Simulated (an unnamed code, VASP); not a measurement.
# CaO in VASP and in the unnamed code

Contents of POSCAR:

```
CaO
1.0
    3.9808379968      0.0000000000      0.0000000000
   -1.9904189984      3.4475068336      0.0000000000
    0.0000000000      0.0000000000      4.7704440668
Ca O
2 2
Direct
    0.3333333333      0.6666666667     -0.0625000000
    0.6666666667      0.3333333333      0.4375000000
    0.3333333333      0.6666666667      0.4375000000
    0.6666666667      0.3333333333      0.9375000000
```

File INCAR.step1:

```
SYSTEM = CaO
  PREC = Accurate
  ENCUT = 520
  ISMEAR = 0
  SIGMA = 0.01
  LREAL = .FALSE.
  LASPH = .TRUE.
  NELM = 80
  NBANDS = 24
  GGA = PE
  ALGO = Normal
  EDIFF = 1E-4
  LWAVE = .TRUE.
  LCHARG = .FALSE.
```

INCAR.step2

```
SYSTEM = CaO
  PREC = Accurate
  ENCUT = 520
  EDIFF = 1E-6
  ISMEAR = 0
  SIGMA = 0.01
  LREAL = .FALSE.
  LASPH = .TRUE.
  NELM = 80
  ALGO = Normal
  ISIF = 2
  LWAVE = .FALSE.
  LCHARG = .FALSE.
  METAGGA = R2SCAN
  LMIXTAU = .TRUE.
  NBANDS = 24
  ISTART = 1
```

The input KPOINTS:

```
regular mesh
0
G
  12 12 6
  0 0 0
```

Input for the unnamed code:

```yaml
crystal:
  lattice:
    - [3.9808379968, 0.0, 0.0]
    - [-1.9904189984, 3.4475068336, 0.0]
    - [0.0, 0.0, 4.7704440668]
  atoms:
    - { symbol: Ca, position: [0.3333333333, 0.6666666667, -0.0625] }
    - { symbol: Ca, position: [0.6666666667, 0.3333333333, 0.4375] }
    - { symbol: O, position: [0.3333333333, 0.6666666667, 0.4375] }
    - { symbol: O, position: [0.6666666667, 0.3333333333, 0.9375] }
kpoints:
  mp_grid: { grid: [12, 12, 6] }
  band_path:
    path:
      - [0.0, 0.0, 0.0]
      - [0.5, 0.0, 0.0]
      - [0.3333333333, 0.3333333333, 0.0]
      - [0.0, 0.0, 0.5]
      - [0.5, 0.0, 0.5]
      - [0.3333333333, 0.3333333333, 0.5]
    npoints: 1
hamiltonian:
  xc: r2scan
scf:
  occupations: { method: fixed }
  n_extra_bands: 5
output:
  forces: true
  stress: true
  eigenvalues: true
  write_density: true
  write_potential: true
  elf: true
  volumetric_format: npy
```

Alike in both runs: task single point; functional r2SCAN; k mesh 12 × 12 × 6; no spin polarisation.

|  | VASP | unnamed code |
| --- | --- | --- |
| version | VASP 6.6.1 | unnamed code |
| potentials or method | VASP PAW PBE potentials, release 64 (Ca_sv, O) | plane waves, PAW |
| plane-wave cutoff (eV) | 520 | 500 |
| occupations | gaussian, width 0.01 eV | fixed |
| valence electrons in the cell | 32 | 32 |

The unnamed code gave:

```
gap on the k mesh at the Fermi level (eV)                     : 3.63
pressure (GPa)                                                : 0.0
traceless stress, the component that is largest in VASP (GPa) : -0.02
```

What did VASP give for the same quantities?

gap on the k mesh at the Fermi level (eV): 3.61; pressure (GPa): 1.0; traceless stress, the component that is largest in VASP (GPa): -0.06.

VASP's potentials were made for PBE, not for r2SCAN.

Cost of the runs:

|  | VASP | unnamed code |
| --- | --- | --- |
| wall time | not given | 2.4 s |
| run on | 1 core | 4 threads |
| processor | AMD EPYC 9R45 (Zen 5) | Intel Xeon 6975P-C (Granite Rapids) |
| launch command | `mpirun -np 1 vasp_std > vasp.out` | `dft run input.yaml --threads 4 --pin off --max-ram 4608MiB --backend cpu --events-out ev --progress --plain --runs-dir out` |

Each run was timed once on a shared host, so it is rough. A time includes anything else that the run computed. The unnamed code was a development build. These times show the scale of the cost.
